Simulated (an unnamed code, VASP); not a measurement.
# Two plane-wave programs on InP

Contents of INCAR:

```
SYSTEM = InP
ALGO     = Normal         ! electronic algorithm
EDIFF    = 1E-7           ! SCF threshold, eV
ENCUT    = 520            ! plane-wave cutoff, eV
GGA      = PE             ! functional
ISIF     = 2              ! what is computed and relaxed
ISMEAR   = -1             ! smearing method
LASPH    = .True.         ! aspherical terms in the spheres
LCHARG   = .False.        ! write CHGCAR
LREAL    = .False.        ! projectors in reciprocal space
LWAVE    = .False.        ! write WAVECAR
NBANDS   = 16             ! bands
NELM     = 80             ! most SCF steps
PREC     = Accurate       ! precision mode
SIGMA    = 0.02           ! smearing width, eV
```

The input KPOINTS:

```
k-points
0
Gamma
  8 8 8
  0 0 0
```

The input POSCAR:

```
InP
1.0
   -0.1220885064      2.9498506338      2.9498506338
    2.9498506338     -0.1220885064      2.9498506338
    2.9498506338      2.9498506338     -0.1220885064
In P
1 1
Direct
   -0.0031114706     -0.0031114706     -0.0031114706
    0.2531114706      0.2531114706      0.2531114706
```

Input for the unnamed code:

```yaml
crystal:
  lattice:
    - [-0.1220885064, 2.9498506338, 2.9498506338]
    - [2.9498506338, -0.1220885064, 2.9498506338]
    - [2.9498506338, 2.9498506338, -0.1220885064]
  atoms:
    - { symbol: In, position: [-0.0031114706, -0.0031114706, -0.0031114706] }
    - { symbol: P, position: [0.2531114706, 0.2531114706, 0.2531114706] }
kpoints:
  mp_grid: { grid: [8, 8, 8] }
  band_path:
    path:
      - [0.0, 0.0, 0.0]
      - [-0.5, -0.5, 0.0]
      - [-0.375, -0.375, 0.25]
      - [-0.375, 0.0, 0.375]
      - [0.0, 0.0, 0.5]
      - [-0.5, -0.25, 0.25]
      - [-0.020833, 0.0, 0.020833]
    npoints: 1
hamiltonian:
  xc: pbe
scf:
  occupations: { method: fermi_dirac, width: 0.02 }
  n_extra_bands: 4
output:
  forces: true
  stress: true
  eigenvalues: true
```

Change from the starting cell: epitaxial_111 strain +4.0%.

Alike in both runs: task single point; functional PBE; k mesh 8 × 8 × 8; occupations fermi-dirac, width 0.02 eV; no spin polarisation.

```csv
,VASP,unnamed code
version,VASP 6.6.1,unnamed code
potentials or method,"VASP PAW PBE potentials, release 64 (In_d, P)","plane waves, PAW"
plane-wave cutoff (eV),520,420
valence electrons in the cell,18,18
```

|  | VASP | unnamed code | unnamed code less VASP |
| --- | --- | --- | --- |
| pressure (GPa) | -1.7 | -1.6 | +0.04 |
| traceless stress, the component that is largest in VASP (GPa) | 1.59 | 1.59 | -0.001 |
| rms of the force components (eV/Å) | 0.013 | 0.014 | +0.0011 |

Atom by atom the forces differ by 0.001 eV/Å (rms over components).

Cost of the runs:

- unnamed code: 1.9 s of wall time on 2 threads of an AMD EPYC 7R13 (Zen 3), started by `dft run input.yaml --threads 2 --pin off --max-ram 29491MiB --backend cpu --events-out ev --progress --plain --runs-dir out`.

Each run was timed once on a host shared with other jobs, which can slow it. A time includes anything else that the run computed. The unnamed code was a development build.
